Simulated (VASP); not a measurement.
# B16As15H (a cell with a defect) in VASP: relaxation of the atoms with PBE

Aim: the relaxation of the atoms of B16As15H (a cell with a defect) with PBE.

All numbers are computed with VASP 6.6.1; they aren't measurements. Logs are shortened: lines on timing, memory, paths and dates and some standing lists are left out, and cuts for length are marked.

**1. The cell of the first run**

The cell holds a defect, 32 atoms: a = 8.330 Å, b = 8.330 Å, c = 8.330 Å, α = 109.47°, β = 109.47°, γ = 109.47°.

**2. Relaxation of the atoms, PBE**

Input file INCAR:

```
SYSTEM = B16As15H
ALGO = Normal
EDIFF = 1E-7
EDIFFG = -0.03
ENCUT = 450
GGA = PE
GGA_COMPAT = .False.
IBRION = 2
ISIF = 2
ISMEAR = 0
LASPH = .True.
LCHARG = .False.
LREAL = Auto
LWAVE = .False.
NELECT = 122.0
NELM = 120
NELMIN = 4
NSW = 100
PREC = Accurate
SIGMA = 0.01
```

Input file KPOINTS:

```
Automatic mesh
0
Gamma
  1 1 1
  0.25 0.25 0.25
```

Input file POSCAR:

```
B16As15H
1.0
   -4.8093418000      4.8093418000     -4.8093418000
    4.8093418000      4.8093418000      4.8093418000
    4.8093418000     -4.8093418000     -4.8093418000
B As H
16 15 1
Direct
    0.0000000000      0.0000000000      0.7500000000
    0.0000000000      0.2500000000      0.5000000000
    0.0000000000      0.5000000000      0.2500000000
    0.0000000000      0.7500000000      0.0000000000
    0.2500000000      0.0000000000      0.5000000000
    0.2500000000      0.2500000000      0.2500000000
    0.2500000000      0.5000000000      0.0000000000
    0.2500000000      0.7500000000      0.7500000000
    0.5000000000      0.0000000000      0.2500000000
    0.5000000000      0.2500000000      0.0000000000
    0.5000000000      0.5000000000      0.7500000000
    0.5000000000      0.7500000000      0.5000000000
    0.7500000000      0.0000000000      0.0000000000
    0.7500000000      0.2500000000      0.7500000000
    0.7500000000      0.5000000000      0.5000000000
    0.7500000000      0.7500000000      0.2500000000
    0.0000000000      0.0000000000      0.0000000000
    0.0000000000      0.2500000000      0.7500000000
    0.0000000000      0.5000000000      0.5000000000
    0.0000000000      0.7500000000      0.2500000000
    0.2500000000      0.0000000000      0.7500000000
    0.2500000000      0.2500000000      0.5000000000
    0.2500000000      0.5000000000      0.2500000000
    0.2500000000      0.7500000000      0.0000000000
    0.5000000000      0.0000000000      0.5000000000
    0.5000000000      0.2500000000      0.2500000000
    0.5000000000      0.5000000000      0.0000000000
    0.5000000000      0.7500000000      0.7500000000
    0.7500000000      0.0000000000      0.2500000000
    0.7500000000      0.2500000000      0.0000000000
    0.7500000000      0.7500000000      0.5000000000
    0.7500000000      0.5000000000      0.7500000000
```

Potentials or basis: VASP PAW PBE potentials, release 64 (B, As, H).

The run is started by

```
$ cat potpaw_PBE.64/B/POTCAR potpaw_PBE.64/As/POTCAR potpaw_PBE.64/H/POTCAR > POTCAR
$ mpirun -np 1 vasp_std > vasp.out
```

OUTCAR:

```text
SYSTEM = B16As15H
   EDIFF = 1E-7
   EDIFFG = -0.03
   ENCUT = 450
   GGA = PE
   IBRION = 2
   ISIF = 2
   ISMEAR = 0
   LASPH = .True.
   LREAL = Auto
   NELECT = 122.0
   NELM = 120
   NELMIN = 4
   NSW = 100
   PREC = Accurate

 ion  position               nearest neighbor table
   1  0.000  0.000  0.750-  17 2.08  18 2.08  21 2.08  31 2.08
   2  0.000  0.250  0.500-  18 2.08  19 2.08  22 2.08  29 2.08
   3  0.000  0.500  0.250-  19 2.08  20 2.08  23 2.08  30 2.08
   4  0.000  0.750  0.000-  17 2.08  20 2.08  24 2.08
   5  0.250  0.000  0.500-  20 2.08  21 2.08  22 2.08  25 2.08
   6  0.250  0.250  0.250-  17 2.08  22 2.08  23 2.08  26 2.08
   7  0.250  0.500  0.000-  18 2.08  23 2.08  24 2.08  27 2.08
   8  0.250  0.750  0.750-  19 2.08  21 2.08  24 2.08  28 2.08
   9  0.500  0.000  0.250-  24 2.08  25 2.08  26 2.08  29 2.08
  10  0.500  0.250  0.000-  21 2.08  26 2.08  27 2.08  30 2.08
  11  0.500  0.500  0.750-  22 2.08  27 2.08  28 2.08
  12  0.500  0.750  0.500-  23 2.08  25 2.08  28 2.08  31 2.08
  13  0.750  0.000  0.000-  17 2.08  28 2.08  29 2.08  30 2.08
  14  0.750  0.250  0.750-  18 2.08  25 2.08  30 2.08
  15  0.750  0.500  0.500-  19 2.08  26 2.08  31 2.08
  16  0.750  0.750  0.250-  20 2.08  27 2.08  29 2.08  31 2.08
  17  0.000  0.000  0.000-   1 2.08   4 2.08   6 2.08  13 2.08
  18  0.000  0.250  0.750-   1 2.08   2 2.08   7 2.08  14 2.08
  19  0.000  0.500  0.500-   2 2.08   3 2.08   8 2.08  15 2.08
  20  0.000  0.750  0.250-   3 2.08   4 2.08   5 2.08  16 2.08
  21  0.250  0.000  0.750-   1 2.08   5 2.08   8 2.08  10 2.08
[... 8 lines left out ...]
  30  0.750  0.250  0.000-   3 2.08  10 2.08  13 2.08  14 2.08
  31  0.750  0.750  0.500-   1 2.08  12 2.08  15 2.08  16 2.08
  32  0.750  0.500  0.750-

  LATTYP: Found a body centered cubic cell.
 ALAT       =     9.6186836000

  Lattice vectors:

 A1 = (  -4.8093418000,   4.8093418000,  -4.8093418000)
 A2 = (   4.8093418000,   4.8093418000,   4.8093418000)
 A3 = (   4.8093418000,  -4.8093418000,  -4.8093418000)

Analysis of symmetry for initial positions (statically):
=====================================================================
 Subroutine PRICEL returns:
 Original cell was already a primitive cell.

 Routine SETGRP: Setting up the symmetry group for a
 body centered cubic supercell.

 Subroutine GETGRP returns: Found 24 space group operations
 (whereof  2 operations were pure point group operations)
 out of a pool of 48 trial point group operations.

The static configuration has the point symmetry C_1h.
 The point group associated with its full space group is T_d .

Analysis of symmetry for dynamics (positions and initial velocities):
=====================================================================
 Subroutine PRICEL returns:
 Original cell was already a primitive cell.

 Routine SETGRP: Setting up the symmetry group for a
 body centered cubic supercell.

 Subroutine GETGRP returns: Found 24 space group operations
 (whereof  2 operations were pure point group operations)
 out of a pool of 48 trial point group operations.

The dynamic configuration has the point symmetry C_1h.
 The point group associated with its full space group is T_d .

 Subroutine INISYM returns: Found 24 space group operations
 (whereof  2 operations are pure point group operations),
 and found     1 'primitive' translations

----------------------------------------------------------------------------------------

                                     Primitive cell

  volume of cell :     444.9559

  direct lattice vectors                    reciprocal lattice vectors
    -4.809341800  4.809341800 -4.809341800     0.000000000  0.103964330 -0.103964330
     4.809341800  4.809341800  4.809341800     0.103964330  0.103964330  0.000000000
     4.809341800 -4.809341800 -4.809341800     0.103964330  0.000000000 -0.103964330

  length of vectors
     8.330024349  8.330024349  8.330024349     0.147027766  0.147027766  0.147027766

  position of ions in fractional coordinates (direct lattice)
     0.000000000  0.000000000  0.750000000
     0.000000000  0.250000000  0.500000000
     0.000000000  0.500000000  0.250000000
     0.000000000  0.750000000  0.000000000
     0.250000000  0.000000000  0.500000000
     0.250000000  0.250000000  0.250000000
[... 24 lines left out ...]
     0.750000000  0.750000000  0.500000000
     0.750000000  0.500000000  0.750000000

  ion indices of the primitive-cell ions
   primitive index   ion index
                 1           1
                 2           2
                 3           3
                 4           4
                 5           5
                 6           6
[... 24 lines left out ...]
                31          31
                32          32

----------------------------------------------------------------------------------------

 KPOINTS: Automatic mesh

Automatic generation of k-mesh.
 Grid dimensions read from file:
 generate k-points for:    1    1    1

 Generating k-lattice:

  Cartesian coordinates                     Fractional coordinates (reciprocal lattice)
     0.000000000  0.103964330 -0.103964330     1.000000000  0.000000000  0.000000000
     0.103964330  0.103964330  0.000000000     0.000000000  1.000000000  0.000000000
     0.103964330  0.000000000 -0.103964330     0.000000000  0.000000000  1.000000000

  Length of vectors
     0.147027766  0.147027766  0.147027766

  Shift w.r.t. Gamma in fractional coordinates (k-lattice)
     0.250000000  0.250000000  0.250000000

 Subroutine IBZKPT returns following result:
 ===========================================

 Found      1 irreducible k-points:

 Following reciprocal coordinates:
            Coordinates               Weight
  0.250000  0.250000  0.250000      2.000000
   k-points           NKPTS =      1   k-points in BZ     NKDIM =      1   number of bands    NBANDS=     78
   number of dos      NEDOS =    301   number of ions     NIONS =     32
   total plane-waves  NPLWV = 216000
   dimension x,y,z NGX =    60 NGY =   60 NGZ =   60
   dimension x,y,z NGXF=   120 NGYF=  120 NGZF=  120
   ions per type =              16  15   1
   NGX,Y,Z   is equivalent  to a cutoff of  11.97, 11.97, 11.97 a.u.
   NGXF,Y,Z  is equivalent  to a cutoff of  23.95, 23.95, 23.95 a.u.
 SYSTEM =  B16As15H
   PREC   = accura    normal or accurate (medium, high low for compatibility)
   ISTART =      0    job   : 0-new  1-cont  2-samecut
   ICHARG =      2    charge: 1-file 2-atom 10-const
   ISPIN  =      1    spin polarized calculation?
   LNONCOLLINEAR =      F non collinear calculations
   LSORBIT =      F    spin-orbit coupling
   LASPH  =      T    aspherical Exc in radial PAW
   ENCUT  =  450.0 eV  33.07 Ry    5.75 a.u.  14.41 14.41 14.41*2*pi/ulx,y,z
   NELM   =    120;   NELMIN=  4; NELMDL= -5     # of ELM steps
   EDIFF  = 0.1E-06   stopping-criterion for ELM
   LREAL  =      T    real-space projection
   EDIFFG = -.3E-01   stopping-criterion for IOM
   NSW    =    100    number of steps for IOM
   IBRION =      2    ionic relax: 0-MD 1-quasi-New 2-CG
   NFREE  =      1    steps in history (QN), initial steepest desc. (CG)
   ISIF   =      2    stress and relaxation
   ISYM   =      2    0-nonsym 1-usesym 2-fastsym
   POTIM  = 0.5000    time-step for ionic-motion
   TEBEG  =    0.0;   TEEND  =   0.0 temperature during run
   PSTRESS=    0.0 pullay stress
   NELECT =     122.0000    total number of electrons
   NUPDOWN=      -1.0000    fix difference up-down
   EMIN   =  10.00;   EMAX   =-10.00  energy-range for DOS
   EFERMI =   0.00;   METHOD = LEGACY
   ISMEAR =     0;   SIGMA  =   0.01  broadening in eV -4-tet -1-fermi 0-gaus
   EFERMI_NEDOS =   21; number of points for ismear=-14 and -15
   IALGO  =     38    algorithm
   IMIX   =      4    mixing-type and parameters
     AMIX     =   0.40;   BMIX     =  1.00
     AMIX_MAG =   1.60;   BMIX_MAG =  1.00
  volume/ion in A,a.u.               =      13.90        93.83
  Fermi-wavevector in a.u.,A,eV,Ry     =   1.063545  2.009808 15.389925  1.131128
  Thomas-Fermi vector in A             =   2.199033
   LORBIT       =      0    0 simple, 1 ext, 2 COOP (PROOUT), +10 PAW based schemes
   GGA     = PE    functional components
   LHFCALC =     F    Hartree Fock is set to
   AEXX    =    0.0000 exact exchange contribution
   IVDW    =     0    specifies the selected vdW correction
   LEPSILON=     F    determine dielectric tensor
   LRPA    =     F    only Hartree local field effects (RPA)
 conjugate gradient relaxation of ions
 non-spin polarized calculation
 Gauss-broadening in eV      SIGMA  =   0.01
  energy-cutoff  :      450.00
  volume of cell :      444.96
 maximum number of plane-waves:      9700
 NGX is ok and might be reduce to    60
   NGX = 29   NGY = 29   NGZ = 29

--------------------------------------- Ionic step        1  -------------------------------------------

 number of electron     122.0000024 magnetization

 Free energy of the ion-electron system (eV)
  ---------------------------------------------------
  ext. energy  EPLUGINS =         0.00000000
  ---------------------------------------------------
  free energy    TOTEN  =      -185.23560257 eV

  energy without entropy =     -185.23560257  energy(sigma->0) =     -185.23560257

------------------------ aborting loop because EDIFF is reached ----------------------------------------

  FORCE on cell =-STRESS in cart. coord.  units (eV):
  Direction    XX          YY          ZZ          XY          YZ          ZX
  --------------------------------------------------------------------------------------
  -------------------------------------------------------------------------------------
  Total      -22.3137017    -22.3137017    -22.3137017      0.0000000     -0.0000000     -0.0000000
  in kB      -80.3461891    -80.3461891    -80.3461891      0.0000000     -0.0000000     -0.0000000
  external PRESSURE =     -80.3461891 kB  Pullay stress =       0.0000000 kB
[... 447 lines left out ...]
  energy  without entropy=     -185.6945688871  energy(sigma->0) =     -185.69456889

--------------------------------------- Ionic step        8  -------------------------------------------

 number of electron     122.0000005 magnetization

 Free energy of the ion-electron system (eV)
  ---------------------------------------------------
  ext. energy  EPLUGINS =         0.00000000
  ---------------------------------------------------
  free energy    TOTEN  =      -185.69915507 eV

  energy without entropy =     -185.69915507  energy(sigma->0) =     -185.69915507

 E-fermi :   4.4428     XC(G=0): -10.2493

 val. band max:        4.3804350047   @ k =   0.2500   0.2500   0.2500
 cond. band min:       6.2639924023   @ k =   0.2500   0.2500   0.2500
 fundamental gap:      1.8835573975
 Fermi energy:         4.4428392674

 k-point     1 :       0.2500    0.2500    0.2500
  band No.  band energies     occupation
      1      -8.6971      2.00000
      2      -8.6971      2.00000
      3      -8.6971      2.00000
      4      -8.3560      2.00000
      5      -6.5218      2.00000
      6      -6.5218      2.00000
[... 65 lines left out ...]
     72       8.2505      0.00000
     73       8.2505      0.00000
 [bands above 73 left out]

------------------------ aborting loop because EDIFF is reached ----------------------------------------

  FORCE on cell =-STRESS in cart. coord.  units (eV):
  Direction    XX          YY          ZZ          XY          YZ          ZX
  --------------------------------------------------------------------------------------
  -------------------------------------------------------------------------------------
  Total      -19.0335347    -19.0335347    -19.0335347     -0.0000000      0.0000000     -0.0000000
  in kB      -68.5351090    -68.5351090    -68.5351090     -0.0000000      0.0000000     -0.0000000
  external PRESSURE =     -68.5351090 kB  Pullay stress =       0.0000000 kB
[... 47 lines left out ...]
  FREE ENERGIE OF THE ION-ELECTRON SYSTEM (eV)
  ---------------------------------------------------
  free  energy   TOTEN  =      -185.6991550731 eV

  energy  without entropy=     -185.6991550731  energy(sigma->0) =     -185.69915507

 reached required accuracy - stopping structural energy minimisation
```

Run time: 9.8 min. Hardware: 1 thread of Oxide Virtual Turin-like, shared host; peak memory 0.51 GiB.

Results:

```
Free energy                  : -185.6992 eV
Energy gained by relaxing    : 14.5 meV/atom
Ionic steps                  : 8
Largest force after relaxing : 0.030 eV/Å
```

Forces on the atoms (eV/Å):
```
B   -0.005 -0.029 -0.005
B    0.029 -0.005  0.005
B   -0.005  0.005  0.029
B    0.013  0.013 -0.013
B    0.005  0.029 -0.005
B    0.005  0.005 -0.029
B    0.005 -0.005  0.029
B    0.005 -0.029  0.005
B    0.029  0.005 -0.005
B   -0.005  0.029  0.005
B    0.013 -0.013  0.013
B   -0.005 -0.005 -0.029
B   -0.029 -0.005 -0.005
B   -0.013 -0.013 -0.013
B   -0.013  0.013  0.013
B   -0.029  0.005  0.005
As   0.003  0.003 -0.029
As  -0.003 -0.029 -0.003
As  -0.003  0.003  0.029
As   0.003  0.029 -0.003
As   0.000  0.000  0.000
As   0.029 -0.003  0.003
As   0.000  0.000  0.000
As   0.029  0.003 -0.003
As  -0.003 -0.003 -0.029
As  -0.003  0.029  0.003
As   0.003 -0.003  0.029
As   0.003 -0.029  0.003
As   0.000  0.000  0.000
As  -0.029 -0.003 -0.003
As  -0.029  0.003  0.003
H    0.000  0.000  0.000
```

Step by step:
| step | energy change (eV) | largest force (eV/Å) | pressure (GPa) |
| --- | --- | --- | --- |
| 1 | 0.0000 | 1.0406 | -8.03 |
| 2 | -0.3016 | 0.5333 | -7.60 |
| 3 | -0.3028 | 0.5632 | -7.63 |
| 4 | -0.3819 | 0.3426 | -7.42 |
| 5 | -0.4076 | 0.2843 | -7.18 |
| 6 | -0.4536 | 0.0958 | -6.99 |
| 7 | -0.4590 | 0.0821 | -6.90 |
| 8 | -0.4636 | 0.0300 | -6.85 |

Final structure:
```xyz
32
Lattice="-4.8093 4.8093 -4.8093 4.8093 4.8093 4.8093 4.8093 -4.8093 -4.8093" Properties=species:S:1:pos:R:3 pbc="T T T"
B     8.4134    1.2031    1.1994
B    -1.2031    3.6041   -6.0087
B     3.6041    1.2053    1.2015
B     3.7023    3.7023    3.5117
B     1.2053   -1.2031   -3.6100
B     1.2053    1.2053   -1.2015
B     1.2053    3.6041    1.2015
B     6.0146    1.2031   -1.1994
B    -1.2031    1.2053   -3.6100
B     3.6041   -1.2031   -6.0087
B     3.7023    1.1070   -3.5117
B     3.6041    3.6041   -1.2015
B     1.2031    8.4134    1.1994
B     1.1070    1.1070   -6.1070
B     1.1070    3.7023   -3.5117
B     1.2031    6.0146   -1.1994
As    4.8049    4.8049   -4.7817
As    4.8138   -2.3770   -2.4003
As    4.8138   -0.0044   -0.0276
As   -0.0044    7.1864   -2.4003
As    7.2140    2.4047    0.0000
As    2.3770    0.0044   -2.4091
As    2.4047    2.4047    0.0000
As    7.1864   -0.0044   -2.4003
As    0.0044    0.0044   -4.7817
As    0.0044    2.3770   -2.4091
As   -0.0044    4.8138   -0.0276
As    4.8049    2.4323   -2.4091
As    2.4047    7.2140    0.0000
As   -2.3770    4.8138   -2.4003
As    2.4323    4.8049   -2.4091
H     2.4047    2.4047   -4.8093
```

Levels at points of the mesh, in eV from the Fermi level:
```
           k point  band 58  band 59  band 60  band 61  band 62  band 63  band 64  band 65
(0.25, 0.25, 0.25)    -0.14    -0.06    -0.06    -0.06     1.82     1.82     1.82     3.35
```

Caveat: the k points lie up to 0.92 Å⁻¹ apart, too coarse for converged energies, forces and pressures; the cell carries a net charge on a neutralising background, which shifts energy and pressure; the cell is charged against a uniform background, so pressure and absolute levels hang on convention.
